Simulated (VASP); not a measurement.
# Al3B2N (P6/mmm) in VASP: relaxation of cell and atoms with PBE

Aim: the relaxation of cell and atoms of Al3B2N with PBE.

All numbers are computed with VASP 6.6.1; they aren't measurements. Logs are shortened: lines on timing, memory, paths and dates and some standing lists are left out, and cuts for length are marked.

## 1. The cell of the first run

It takes space group P6/mmm (No. 191, hexagonal). Conventional cell: a = 3.839 Å, b = 3.839 Å, c = 6.310 Å, α = 90.00°, β = 90.00°, γ = 120.00°. Al (site symmetry -6m2) has 6 Al at 2.22 Å and 6 B at 2.90 Å within 3.0 Å. Al (site symmetry 6/mmm) has 2 B at 1.87 Å and 6 Al at 2.22 Å within 2.5 Å. B (site symmetry 6mm) has 1 N at 1.28 Å within 1.7 Å. Within 1.7 Å of N (site symmetry 6/mmm) lie 2 B at 1.28 Å.

The cell was generated, and may not be a known phase.

## 2. Relaxation of cell and atoms, PBE

The input, INCAR:

```
ALGO     = Normal         # electronic algorithm
EDIFF    = 1E-7           # SCF threshold, eV
EDIFFG   = -0.04          # ionic threshold
ENCUT    = 1330           # plane-wave cutoff, eV
GGA      = PE             # functional
GGA_COMPAT= False        
IBRION   = 2              # ionic algorithm
ISIF     = 3              # what is computed and relaxed
ISMEAR   = 0              # smearing method
LASPH    = True           # aspherical terms in the spheres
LCHARG   = False          # write CHGCAR
LREAL    = False          # projectors in reciprocal space
LWAVE    = False          # write WAVECAR
NELM     = 120            # most SCF steps
NELMIN   = 4            
NSW      = 90             # ionic steps
PREC     = Accurate       # precision mode
SIGMA    = 0.1            # smearing width, eV
```

The input, KPOINTS:

```
k-points
0
Gamma
  6 6 4
```

The input, POSCAR:

```
Al3B2N
1.0
    3.8388603400      0.0000000000      0.0000000000
   -1.9194301700      3.3245505700      0.0000000000
    0.0000000000      0.0000000000      6.3103724500
Al B N
3 2 1
Direct
    0.3333333300      0.6666666700      0.0000000000
    0.6666666700      0.3333333300      0.0000000000
    0.0000000000      0.0000000000      0.0000000000
    0.0000000000      0.0000000000      0.2966334100
    0.0000000000      0.0000000000      0.7033665900
    0.0000000000      0.0000000000      0.5000000000
```

Potentials or basis: VASP PAW PBE potentials, release 64 (Al, B_h, N_h).

The run is started by

```bash
$ cat potpaw_PBE.64/Al/POTCAR potpaw_PBE.64/B_h/POTCAR potpaw_PBE.64/N_h/POTCAR > POTCAR
$ mpirun -np 1 vasp_std > vasp.out
```

OUTCAR:

```text
EDIFF = 1E-7
   EDIFFG = -0.04
   ENCUT = 1330
   GGA = PE
   IBRION = 2
   ISIF = 3
   ISMEAR = 0
   LASPH = True
   LREAL = False
   NELM = 120
   NELMIN = 4
   NSW = 90
   PREC = Accurate

 ion  position               nearest neighbor table
   1  0.333  0.667  0.000-   2 2.22   3 2.22   2 2.22   3 2.22   3 2.22   2 2.22
   2  0.667  0.333  0.000-   1 2.22   3 2.22   1 2.22   3 2.22   3 2.22   1 2.22
   3  0.000  0.000  0.000-   4 1.87   5 1.87   1 2.22   2 2.22   1 2.22   2 2.22   2 2.22   1 2.22

   4  0.000  0.000  0.297-   6 1.28   3 1.87
   5  0.000  0.000  0.703-   6 1.28   3 1.87
   6  0.000  0.000  0.500-   4 1.28   5 1.28

  LATTYP: Found a hexagonal cell.
 ALAT       =     3.8388603400
 C/A-ratio  =     1.6438140206

  Lattice vectors:

 A1 = (   3.8388603400,   0.0000000000,   0.0000000000)
 A2 = (  -1.9194301700,   3.3245505700,   0.0000000000)
 A3 = (   0.0000000000,   0.0000000000,   6.3103724500)

Analysis of symmetry for initial positions (statically):
=====================================================================
 Subroutine PRICEL returns:
 Original cell was already a primitive cell.

 Routine SETGRP: Setting up the symmetry group for a
 hexagonal supercell.

 Subroutine GETGRP returns: Found 24 space group operations
 (whereof 24 operations were pure point group operations)
 out of a pool of 24 trial point group operations.

The static configuration has the point symmetry D_6h.

Analysis of symmetry for dynamics (positions and initial velocities):
=====================================================================
 Subroutine PRICEL returns:
 Original cell was already a primitive cell.

 Routine SETGRP: Setting up the symmetry group for a
 hexagonal supercell.

 Subroutine GETGRP returns: Found 24 space group operations
 (whereof 24 operations were pure point group operations)
 out of a pool of 24 trial point group operations.

The dynamic configuration has the point symmetry D_6h.

 Subroutine INISYM returns: Found 24 space group operations
 (whereof 24 operations are pure point group operations),
 and found     1 'primitive' translations

----------------------------------------------------------------------------------------

                                     Primitive cell

  volume of cell :      80.5360

  direct lattice vectors                    reciprocal lattice vectors
     3.838860340  0.000000000  0.000000000     0.260493978  0.150396268  0.000000000
    -1.919430170  3.324550570  0.000000000     0.000000000  0.300792537  0.000000000
     0.000000000  0.000000000  6.310372450     0.000000000  0.000000000  0.158469252

  length of vectors
     3.838860340  3.838860335  6.310372450     0.300792536  0.300792537  0.158469252

  position of ions in fractional coordinates (direct lattice)
     0.333333330  0.666666670  0.000000000
     0.666666670  0.333333330  0.000000000
     0.000000000  0.000000000  0.000000000
     0.000000000  0.000000000  0.296633410
     0.000000000  0.000000000  0.703366590
     0.000000000  0.000000000  0.500000000

  ion indices of the primitive-cell ions
   primitive index   ion index
                 1           1
                 2           2
                 3           3
                 4           4
                 5           5
                 6           6

----------------------------------------------------------------------------------------

 KPOINTS: k-points

Automatic generation of k-mesh.
 Grid dimensions read from file:
 generate k-points for:    6    6    4

 Generating k-lattice:

  Cartesian coordinates                     Fractional coordinates (reciprocal lattice)
     0.043415663  0.025066045  0.000000000     0.166666667  0.000000000  0.000000000
     0.000000000  0.050132089  0.000000000     0.000000000  0.166666667  0.000000000
     0.000000000  0.000000000  0.039617313     0.000000000  0.000000000  0.250000000

  Length of vectors
     0.050132089  0.050132089  0.039617313

  Shift w.r.t. Gamma in fractional coordinates (k-lattice)
     0.000000000  0.000000000  0.000000000

 Subroutine IBZKPT returns following result:
 ===========================================

 Found     21 irreducible k-points:

 Following reciprocal coordinates:
            Coordinates               Weight
  0.000000  0.000000  0.000000      1.000000
  0.166667  0.000000  0.000000      6.000000
  0.333333  0.000000  0.000000      6.000000
  0.500000  0.000000  0.000000      3.000000
  0.166667  0.166667  0.000000      6.000000
  0.333333  0.166667  0.000000     12.000000
[... 13 lines left out ...]
  0.333333  0.166667  0.500000     12.000000
  0.333333  0.333333  0.500000      2.000000
   k-points           NKPTS =     21   k-points in BZ     NKDIM =     21   number of bands    NBANDS=     14
   number of dos      NEDOS =    301   number of ions     NIONS =      6
   total plane-waves  NPLWV = 184320
   dimension x,y,z NGX =    48 NGY =   48 NGZ =   80
   dimension x,y,z NGXF=    96 NGYF=   96 NGZF=  160
   ions per type =               3   2   1
   NGX,Y,Z   is equivalent  to a cutoff of  20.79, 20.79, 21.08 a.u.
   NGXF,Y,Z  is equivalent  to a cutoff of  41.57, 41.57, 42.15 a.u.
 SYSTEM =  unknown system
   PREC   = accura    normal or accurate (medium, high low for compatibility)
   ISTART =      0    job   : 0-new  1-cont  2-samecut
   ICHARG =      2    charge: 1-file 2-atom 10-const
   ISPIN  =      1    spin polarized calculation?
   LNONCOLLINEAR =      F non collinear calculations
   LSORBIT =      F    spin-orbit coupling
   LASPH  =      T    aspherical Exc in radial PAW
   ENCUT  = 1330.0 eV  97.75 Ry    9.89 a.u.  11.42 11.42 18.76*2*pi/ulx,y,z
   NELM   =    120;   NELMIN=  4; NELMDL= -5     # of ELM steps
   EDIFF  = 0.1E-06   stopping-criterion for ELM
   LREAL  =      F    real-space projection
   EDIFFG = -.4E-01   stopping-criterion for IOM
   NSW    =     90    number of steps for IOM
   IBRION =      2    ionic relax: 0-MD 1-quasi-New 2-CG
   NFREE  =      1    steps in history (QN), initial steepest desc. (CG)
   ISIF   =      3    stress and relaxation
   ISYM   =      2    0-nonsym 1-usesym 2-fastsym
   POTIM  = 0.5000    time-step for ionic-motion
   TEBEG  =    0.0;   TEEND  =   0.0 temperature during run
   PSTRESS=    0.0 pullay stress
   NELECT =      20.0000    total number of electrons
   NUPDOWN=      -1.0000    fix difference up-down
   EMIN   =  10.00;   EMAX   =-10.00  energy-range for DOS
   EFERMI =   0.00;   METHOD = LEGACY
   ISMEAR =     0;   SIGMA  =   0.10  broadening in eV -4-tet -1-fermi 0-gaus
   EFERMI_NEDOS =   21; number of points for ismear=-14 and -15
   IALGO  =     38    algorithm
   IMIX   =      4    mixing-type and parameters
     AMIX     =   0.40;   BMIX     =  1.00
     AMIX_MAG =   1.60;   BMIX_MAG =  1.00
  volume/ion in A,a.u.               =      13.42        90.58
  Fermi-wavevector in a.u.,A,eV,Ry     =   1.029014  1.944555 14.406807  1.058870
  Thomas-Fermi vector in A             =   2.163040
   LORBIT       =      0    0 simple, 1 ext, 2 COOP (PROOUT), +10 PAW based schemes
   GGA     = PE    functional components
   LHFCALC =     F    Hartree Fock is set to
   AEXX    =    0.0000 exact exchange contribution
   IVDW    =     0    specifies the selected vdW correction
   LEPSILON=     F    determine dielectric tensor
   LRPA    =     F    only Hartree local field effects (RPA)
 conjugate gradient relaxation of ions
 non-spin polarized calculation
 Gauss-broadening in eV      SIGMA  =   0.10
  energy-cutoff  :     1330.00
  volume of cell :       80.54
 maximum number of plane-waves:      8930
 NGX is ok and might be reduce to    48

--------------------------------------- Ionic step        1  -------------------------------------------

 number of electron      20.0000000 magnetization

 Free energy of the ion-electron system (eV)
  ---------------------------------------------------
  ext. energy  EPLUGINS =         0.00000000
  ---------------------------------------------------
  free energy    TOTEN  =       -23.71989253 eV

  energy without entropy =      -23.71004274  energy(sigma->0) =      -23.71496763

 E-fermi :   5.7831     XC(G=0):  -9.4621

 val. band max:        5.7282086020   @ k =   0.3333   0.0000   0.5000
 cond. band min:       5.7936768944   @ k =   0.1667   0.0000   0.5000
 fundamental gap:      0.0654682925
 Fermi energy:         5.7831184001

 k-point     1 :       0.0000    0.0000    0.0000
  band No.  band energies     occupation
      1     -11.2053      2.00000
      2      -6.5527      2.00000
      3      -4.1584      2.00000
      4      -0.5611      2.00000
      5       1.7073      2.00000
      6       1.7073      2.00000
      7       3.8466      2.00000
      8       4.6664      2.00000
      9       4.6664      2.00000
     10       4.8339      2.00000
     11       4.8339      2.00000
     12       7.2063      0.00000
     13       7.2063      0.00000
     14       8.5324      0.00000
[... 451 lines left out ...]
  FREE ENERGIE OF THE ION-ELECTRON SYSTEM (eV)
  ---------------------------------------------------
  free  energy   TOTEN  =       -29.5135629461 eV

  energy  without entropy=      -29.4990104116  energy(sigma->0) =      -29.50628668

[... ionic steps 4 to 11 ...]

--------------------------------------- Ionic step       12  -------------------------------------------

 number of electron      20.0000000 magnetization

------------------------ aborting loop because EDIFF is reached ----------------------------------------

  FORCE on cell =-STRESS in cart. coord.  units (eV):
  Direction    XX          YY          ZZ          XY          YZ          ZX
  --------------------------------------------------------------------------------------
  -------------------------------------------------------------------------------------
  Total       -0.0268380     -0.0268380      0.9992831     -0.0000000     -0.0000000     -0.0000000
  in kB       -0.3281290     -0.3281290     12.2175034     -0.0000000     -0.0000000     -0.0000000
  external PRESSURE =       3.8537484 kB  Pullay stress =       0.0000000 kB
[... 65 lines left out ...]
  energy  without entropy=      -29.9164683087  energy(sigma->0) =      -29.92287888

--------------------------------------- Ionic step       14  -------------------------------------------

 number of electron      20.0000000 magnetization

 Free energy of the ion-electron system (eV)
  ---------------------------------------------------
  ext. energy  EPLUGINS =         0.00000000
  ---------------------------------------------------
  free energy    TOTEN  =       -29.92962405 eV

  energy without entropy =      -29.91714402  energy(sigma->0) =      -29.92338404

 E-fermi :   2.4431     XC(G=0):  -7.6563

 val. band max:        2.4414194129   @ k =   0.1667   0.0000   0.0000
 cond. band min:       2.5034870353   @ k =   0.1667   0.0000   0.0000
 fundamental gap:      0.0620676224
 Fermi energy:         2.4431490686

 k-point     1 :       0.0000    0.0000    0.0000
  band No.  band energies     occupation
      1     -14.4767      2.00000
      2      -7.2481      2.00000
      3      -6.8764      2.00000
      4      -2.3624      2.00000
      5      -1.8517      2.00000
      6      -1.8517      2.00000
      7      -0.4989      2.00000
      8       1.5273      2.00000
      9       1.5273      2.00000
     10       1.6834      2.00000
     11       1.6834      2.00000
     12       3.3978      0.00000
     13       3.5148      0.00000
     14       3.5148      0.00000
[... 371 lines left out ...]
  FREE ENERGIE OF THE ION-ELECTRON SYSTEM (eV)
  ---------------------------------------------------
  free  energy   TOTEN  =       -29.9296240535 eV

  energy  without entropy=      -29.9171440248  energy(sigma->0) =      -29.92338404

 reached required accuracy - stopping structural energy minimisation
```

It took 11 min on 1 thread of Intel Xeon 6975P-C (Granite Rapids), shared host; peak memory 0.54 GiB.

Results:

```yaml
Free_energy: -29.9296 eV
Relaxed_volume: 21.88 Å³/atom
Relaxed_cell: a = 4.753 Å, b = 4.753 Å, c = 6.712 Å, α = 90.00°, β = 90.00°, γ = 120.00°
Space_group_after_relaxing_to_0.1_Å: P6/mmm (No. 191)
Energy_gained_by_relaxing: 1035.0 meV/atom
Ionic_steps: 14
Pressure_after_relaxing: 0.0 GPa
Largest_force_after_relaxing: 0.003 eV/Å
Band_gap_on_the_k_mesh: zero (bands 10 and 11 overlap by 1.24 eV)
```

Forces in eV/Å, atoms in the order of the input:
```
Al   0.000  0.000  0.000
Al   0.000  0.000  0.000
Al   0.000  0.000  0.000
B    0.000  0.000  0.003
B    0.000  0.000 -0.003
N    0.000  0.000  0.000
```

Step by step:
| step | energy change (eV) | largest force (eV/Å) | pressure (GPa) | volume (Å³) |
| --- | --- | --- | --- | --- |
| 1 | 0.0000 | 0.6497 | 55.81 | 80.54 |
| 2 | -5.3040 | 3.8154 | -8.67 | 147.79 |
| 3 | -5.7937 | 3.1201 | -1.41 | 123.78 |
| 4 | -5.7979 | 3.2161 | -2.65 | 126.59 |
| 5 | -4.0357 | 15.8471 | 13.58 | 129.04 |
| 6 | -6.1615 | 0.3757 | 0.59 | 127.57 |
| 7 | -6.1623 | 0.5242 | 0.73 | 127.59 |
| 8 | -6.1623 | 0.6288 | 0.82 | 127.61 |
| 9 | -6.2022 | 0.1485 | 0.34 | 129.44 |
| 10 | -6.2088 | 0.1818 | 0.11 | 130.56 |
| 11 | -6.2088 | 0.1636 | 0.12 | 130.50 |
| 12 | -6.2078 | 0.2992 | 0.39 | 131.04 |
| 13 | -6.2094 | 0.0072 | 0.22 | 130.71 |
| 14 | -6.2097 | 0.0032 | -0.03 | 131.30 |

Final structure:
```
Al B N
1.0
     4.75271    0.00000    0.00000
    -2.37636    4.11597    0.00000
     0.00000    0.00000    6.71183
Al B N
3 2 1
Direct
  0.33333 0.66667 0.00000
  0.66667 0.33333 0.00000
  0.00000 0.00000 0.00000
  0.00000 0.00000 0.30374
  0.00000 0.00000 0.69626
  0.00000 0.00000 0.50000
```

Levels at points of the mesh, in eV from the Fermi level:
```
           k point  band 7  band 8  band 9  band 10  band 11  band 12  band 13  band 14
(0.00, 0.00, 0.00)   -2.94   -0.92   -0.92    -0.76    -0.76     0.95     1.07     1.07
(0.50, 0.00, 0.00)   -4.16   -3.00   -2.59    -1.34     0.66     0.98     2.47     4.23
(0.00, 0.00, 0.50)   -2.70   -1.58   -1.58    -0.75    -0.75     0.97     1.24     2.82
(0.50, 0.00, 0.50)   -4.28   -3.15   -2.91    -0.05     1.34     1.69     2.23     2.38
```

Caveat: the volume moved by over 15 % at a fixed basis, so the end points are rough.

The gap in the log of VASP goes by the Fermi energy; the results here count the filled bands.